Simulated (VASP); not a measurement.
# MnBr2 (P-3m1) in VASP: single point with LDA

Aim: the single point of MnBr2 with LDA.

All numbers are computed with VASP 6.6.1; they aren't measurements. Logs are shortened: lines on timing, memory, paths and dates and some standing lists are left out, and cuts for length are marked.

**1. The cell of the first run**

It takes space group P-3m1 (No. 164, trigonal). Conventional cell: a = 3.820 Å, b = 3.820 Å, c = 6.190 Å, α = 90.00°, β = 90.00°, γ = 120.00°. Within 3.6 Å of Mn (site symmetry -3m) lie 6 Br at 2.69 Å. Within 3.6 Å of Br (site symmetry 3m) lie 3 Mn at 2.69 Å.

**2. Single point, LDA, collinear spin, ferromagnetic start**

Contents of INCAR:

```
SYSTEM = MnBr2
  PREC = Accurate
  ENCUT = 680
  EDIFF = 1E-6
  ISMEAR = -1
  SIGMA = 0.03
  LREAL = .False.
  LASPH = .True.
  NELM = 200
  ALGO = Normal
  ISIF = 2
  LWAVE = .False.
  LCHARG = .False.
  ISPIN = 2
  MAGMOM = 4 0 0
  LORBIT = 11
  LMAXMIX = 4
  NBANDS = 26
  GGA_COMPAT = .False.
```

Contents of KPOINTS:

```
Automatic mesh
0
Gamma
  7 7 4
  0 0 0
```

Contents of POSCAR:

```
MnBr2
1.0
    3.8200000000      0.0000000000      0.0000000000
   -1.9100000000      3.3082170425      0.0000000000
    0.0000000000      0.0000000000      6.1900000000
Mn Br
1 2
Direct
    0.0000000000      0.0000000000      0.0000000000
    0.3333333333      0.6666666667      0.2500000000
    0.6666666667      0.3333333333      0.7500000000
```

Potentials or basis: VASP PAW LDA potentials, release 64 (Mn_sv, Br).

Started as:

```sh
cat potpaw_LDA.64/Mn_sv/POTCAR potpaw_LDA.64/Br/POTCAR > POTCAR
mpirun -np 1 vasp_std > vasp.out
```

OUTCAR:

```text
SYSTEM = MnBr2
   PREC = Accurate
   ENCUT = 680
   EDIFF = 1E-6
   ISMEAR = -1
   LREAL = .False.
   LASPH = .True.
   NELM = 200
   ISIF = 2
   ISPIN = 2
   LORBIT = 11

 ion  position               nearest neighbor table
   1  0.000  0.000  0.000-   2 2.69   3 2.69   3 2.69   2 2.69   3 2.69   2 2.69
   2  0.333  0.667  0.250-   1 2.69   1 2.69   1 2.69
   3  0.667  0.333  0.750-   1 2.69   1 2.69   1 2.69

  LATTYP: Found a hexagonal cell.
 ALAT       =     3.8200000000
 C/A-ratio  =     1.6204188482

  Lattice vectors:

 A1 = (   3.8200000000,   0.0000000000,   0.0000000000)
 A2 = (  -1.9100000000,   3.3082170425,   0.0000000000)
 A3 = (   0.0000000000,   0.0000000000,   6.1900000000)

Analysis of symmetry for initial positions (statically):
=====================================================================
 Subroutine PRICEL returns:
 Original cell was already a primitive cell.

 Routine SETGRP: Setting up the symmetry group for a
 hexagonal supercell.

 Subroutine GETGRP returns: Found 12 space group operations
 (whereof 12 operations were pure point group operations)
 out of a pool of 24 trial point group operations.

The static configuration has the point symmetry D_3d.

Analysis of symmetry for dynamics (positions and initial velocities):
=====================================================================
 Subroutine PRICEL returns:
 Original cell was already a primitive cell.

 Routine SETGRP: Setting up the symmetry group for a
 hexagonal supercell.

 Subroutine GETGRP returns: Found 12 space group operations
 (whereof 12 operations were pure point group operations)
 out of a pool of 24 trial point group operations.

The dynamic configuration has the point symmetry D_3d.

Analysis of structural, dynamic, and magnetic symmetry:
=====================================================================
 Subroutine PRICEL returns:
 Original cell was already a primitive cell.

 Routine SETGRP: Setting up the symmetry group for a
 hexagonal supercell.

 Subroutine GETGRP returns: Found 12 space group operations
 (whereof 12 operations were pure point group operations)
 out of a pool of 24 trial point group operations.

The overall configuration has the point symmetry D_3d.

 Subroutine INISYM returns: Found 12 space group operations
 (whereof 12 operations are pure point group operations),
 and found     1 'primitive' translations

----------------------------------------------------------------------------------------

                                     Primitive cell

  volume of cell :      78.2254

  direct lattice vectors                    reciprocal lattice vectors
     3.820000000  0.000000000  0.000000000     0.261780105  0.151138814  0.000000000
    -1.910000000  3.308217042  0.000000000     0.000000000  0.302277628  0.000000000
     0.000000000  0.000000000  6.190000000     0.000000000  0.000000000  0.161550889

  length of vectors
     3.820000000  3.820000000  6.190000000     0.302277628  0.302277628  0.161550889

  position of ions in fractional coordinates (direct lattice)
     0.000000000  0.000000000  0.000000000
     0.333333333  0.666666667  0.250000000
     0.666666667  0.333333333  0.750000000

  ion indices of the primitive-cell ions
   primitive index   ion index
                 1           1
                 2           2
                 3           3

----------------------------------------------------------------------------------------

 KPOINTS: Automatic mesh

Automatic generation of k-mesh.
 Grid dimensions read from file:
 generate k-points for:    7    7    4

 Generating k-lattice:

  Cartesian coordinates                     Fractional coordinates (reciprocal lattice)
     0.037397158  0.021591259  0.000000000     0.142857143 -0.000000000  0.000000000
     0.000000000  0.043182518  0.000000000     0.000000000  0.142857143  0.000000000
     0.000000000  0.000000000  0.040387722     0.000000000  0.000000000  0.250000000

  Length of vectors
     0.043182518  0.043182518  0.040387722

  Shift w.r.t. Gamma in fractional coordinates (k-lattice)
     0.000000000  0.000000000  0.000000000

 Subroutine IBZKPT returns following result:
 ===========================================

 Found     28 irreducible k-points:

 Following reciprocal coordinates:
            Coordinates               Weight
  0.000000  0.000000  0.000000      1.000000
  0.142857  0.000000  0.000000      6.000000
  0.285714  0.000000  0.000000      6.000000
  0.428571  0.000000  0.000000      6.000000
  0.142857  0.142857  0.000000      6.000000
  0.285714  0.142857  0.000000     12.000000
[... 16 lines left out ...]
  0.285714  0.000000  0.500000      6.000000
  0.428571  0.000000  0.500000      6.000000
 [... further k-points ...]
   k-points           NKPTS =     28   k-points in BZ     NKDIM =     28   number of bands    NBANDS=     26
   number of dos      NEDOS =    301   number of ions     NIONS =      3
   total plane-waves  NPLWV =  55296
   dimension x,y,z NGX =    32 NGY =   32 NGZ =   54
   dimension x,y,z NGXF=    64 NGYF=   64 NGZF=  108
   ions per type =               1   2
   NGX,Y,Z   is equivalent  to a cutoff of  13.93, 13.93, 14.50 a.u.
   NGXF,Y,Z  is equivalent  to a cutoff of  27.85, 27.85, 29.01 a.u.
 SYSTEM =  MnBr2
   PREC   = accura    normal or accurate (medium, high low for compatibility)
   ISTART =      0    job   : 0-new  1-cont  2-samecut
   ICHARG =      2    charge: 1-file 2-atom 10-const
   ISPIN  =      2    spin polarized calculation?
   LNONCOLLINEAR =      F non collinear calculations
   LSORBIT =      F    spin-orbit coupling
   LASPH  =      T    aspherical Exc in radial PAW
   ENCUT  =  680.0 eV  49.98 Ry    7.07 a.u.   8.12  8.12 13.16*2*pi/ulx,y,z
   NELM   =    200;   NELMIN=  2; NELMDL= -5     # of ELM steps
   EDIFF  = 0.1E-05   stopping-criterion for ELM
   LREAL  =      F    real-space projection
   EDIFFG = 0.1E-04   stopping-criterion for IOM
   NSW    =      0    number of steps for IOM
   IBRION =     -1    ionic relax: 0-MD 1-quasi-New 2-CG
   NFREE  =      0    steps in history (QN), initial steepest desc. (CG)
   ISIF   =      2    stress and relaxation
   ISYM   =      2    0-nonsym 1-usesym 2-fastsym
   POTIM  = 0.5000    time-step for ionic-motion
   TEBEG  =    0.0;   TEEND  =   0.0 temperature during run
   PSTRESS=    0.0 pullay stress
   NELECT =      29.0000    total number of electrons
   NUPDOWN=      -1.0000    fix difference up-down
   EMIN   =  10.00;   EMAX   =-10.00  energy-range for DOS
   EFERMI =   0.00;   METHOD = LEGACY
   ISMEAR =    -1;   SIGMA  =   0.03  broadening in eV -4-tet -1-fermi 0-gaus
   EFERMI_NEDOS =   21; number of points for ismear=-14 and -15
   IALGO  =     38    algorithm
   IMIX   =      4    mixing-type and parameters
     AMIX     =   0.40;   BMIX     =  1.00
     AMIX_MAG =   1.60;   BMIX_MAG =  1.00
  volume/ion in A,a.u.               =      26.08       175.96
  Fermi-wavevector in a.u.,A,eV,Ry     =   1.176047  2.222407 18.818048  1.383087
  Thomas-Fermi vector in A             =   2.312418
   LORBIT       =     11    0 simple, 1 ext, 2 COOP (PROOUT), +10 PAW based schemes
   GGA     = CA    functional components
   LHFCALC =     F    Hartree Fock is set to
   AEXX    =    0.0000 exact exchange contribution
   IVDW    =     0    specifies the selected vdW correction
   LEPSILON=     F    determine dielectric tensor
   LRPA    =     F    only Hartree local field effects (RPA)
 spin polarized calculation
  energy-cutoff  :      680.00
  volume of cell :       78.23
 maximum number of plane-waves:      3172
   NGX = 17   NGY = 17   NGZ = 27

 number of electron      29.0000002 magnetization       5.0000923

 Free energy of the ion-electron system (eV)
  ---------------------------------------------------
  ext. energy  EPLUGINS =         0.00000000
  ---------------------------------------------------
  free energy    TOTEN  =       -15.79076819 eV

  energy without entropy =      -15.79076819  energy(sigma->0) =      -15.79076819

 E-fermi :   3.2125     XC(G=0):  -9.3953

 val. band max:        2.7338010655   @ k =   0.0000   0.0000   0.5000
 cond. band min:       3.7420171834   @ k =   0.4286   0.0000   0.0000
 fundamental gap:      1.0082161179
 Fermi energy:         3.2124884743

 spin component 1

 k-point     1 :       0.0000    0.0000    0.0000
  band No.  band energies     occupation
      1     -77.4342      1.00000
      2     -46.6619      1.00000
      3     -46.6619      1.00000
      4     -46.6579      1.00000
      5     -12.6356      1.00000
      6     -11.9363      1.00000
[... 18 lines left out ...]
     25      13.2458      0.00000
     26      14.3998      0.00000
[... 644 lines left out ...]
      4     -46.6573      1.00000
      5     -11.9399      1.00000
      6     -11.8969      1.00000
[... 18 lines left out ...]
     25      14.4413      0.00000
     26      14.4845      0.00000

 [... further k-points ...]

 spin component 2

 k-point     1 :       0.0000    0.0000    0.0000
  band No.  band energies     occupation
      1     -72.9929      1.00000
      2     -42.3424      1.00000
      3     -42.3424      1.00000
      4     -42.3337      1.00000
      5     -12.4643      1.00000
      6     -11.7906      1.00000
[... 18 lines left out ...]
     25      13.9521      0.00000
     26      14.9904      0.00000
[... 644 lines left out ...]
      4     -42.3329      1.00000
      5     -11.7861      1.00000
      6     -11.7477      1.00000
[... 18 lines left out ...]
     25      14.7032      0.00000
     26      15.0332      0.00000

 [... further k-points ...]
[... 5 lines left out ...]
  --------------------------------------------------------------------------------------
  -------------------------------------------------------------------------------------
  Total       -1.7584956     -1.7584956     -1.8648126      0.0000000      0.0000000     -0.0000000
  in kB      -36.0166957    -36.0166957    -38.1942315      0.0000000      0.0000000     -0.0000000
  external PRESSURE =     -36.7425410 kB  Pullay stress =       0.0000000 kB

 VOLUME and BASIS-vectors are now :
 -----------------------------------------------------------------------------
  energy-cutoff  :      680.00
  volume of cell :       78.23
      direct lattice vectors                 reciprocal lattice vectors
     3.820000000  0.000000000  0.000000000     0.261780105  0.151138814  0.000000000
    -1.910000000  3.308217042  0.000000000     0.000000000  0.302277628  0.000000000
     0.000000000  0.000000000  6.190000000     0.000000000  0.000000000  0.161550889

 POSITION                                       TOTAL-FORCE (eV/Angst)
 -----------------------------------------------------------------------------------
      0.00000      0.00000      0.00000         0.000000      0.000000      0.000000
     -0.00000      2.20548      1.54750        -0.000000     -0.000000     -0.554784
      1.91000      1.10274      4.64250        -0.000000      0.000000      0.554784
 -----------------------------------------------------------------------------------
    total drift:                               -0.000000     -0.000000      0.000000

  FREE ENERGIE OF THE ION-ELECTRON SYSTEM (eV)
  ---------------------------------------------------
  free  energy   TOTEN  =       -15.7907681899 eV

  energy  without entropy=      -15.7907681874  energy(sigma->0) =      -15.79076819

 total charge

# of ion       s       p       d       tot
------------------------------------------
    1        2.120   6.002   4.660  12.781
    2        1.615   3.218   0.020   4.852
    3        1.615   3.218   0.020   4.852
--------------------------------------------------
tot          5.349  12.437   4.699  22.486

 magnetization (x)

# of ion       s       p       d       tot
------------------------------------------
    1        0.020   0.012   4.148   4.180
    2        0.007   0.104   0.007   0.119
    3        0.007   0.104   0.007   0.119
--------------------------------------------------
tot          0.035   0.220   4.162   4.417
```

Run time: 2 min. Hardware: 1 thread of Intel Xeon Platinum 8259CL at 2.50GHz (Skylake/Cascade Lake), shared host; peak memory 0.28 GiB.

Results:

- Free energy: -15.7908 eV
- Pressure: -3.7 GPa
- Largest force: 0.555 eV/Å
- Band gap on the k mesh: 1.01 eV (least direct gap 1.09 eV)
- Net moment: 5.00 μB per cell
- Site moments: Mn +4.18; Br +0.12 μB
- Valence electrons inside the program's atomic spheres: Mn 12.78; Br 4.85

Forces on the atoms (eV/Å):
```
Mn   0.000  0.000  0.000
Br   0.000  0.000 -0.555
Br   0.000  0.000  0.555
```

Stress tensor (GPa, compression positive):
```
-3.60  0.00  0.00
 0.00 -3.60  0.00
 0.00  0.00 -3.82
```

Levels at points of the mesh, in eV from the valence-band top:
Spin up:
| k point | band 15 | band 16 | band 17 | band 18 | band 19 | band 20 |
| --- | --- | --- | --- | --- | --- | --- |
| (0.00, 0.00, 0.00) | -1.41 | -0.14 | -0.14 | 2.51 | 4.38 | 7.65 |
| (0.00, 0.00, 0.50) | -1.68 | 0.00 | 0.00 | 4.08 | 4.37 | 7.44 |
Spin down:
```
           k point  band 10  band 11  band 12  band 13  band 14  band 15
(0.00, 0.00, 0.00)    -1.37    -1.37    -1.25     1.35     1.35     1.46
(0.00, 0.00, 0.50)    -2.34    -1.51    -1.51     1.34     1.34     1.47
```

Caveat: the cell stands under tension.
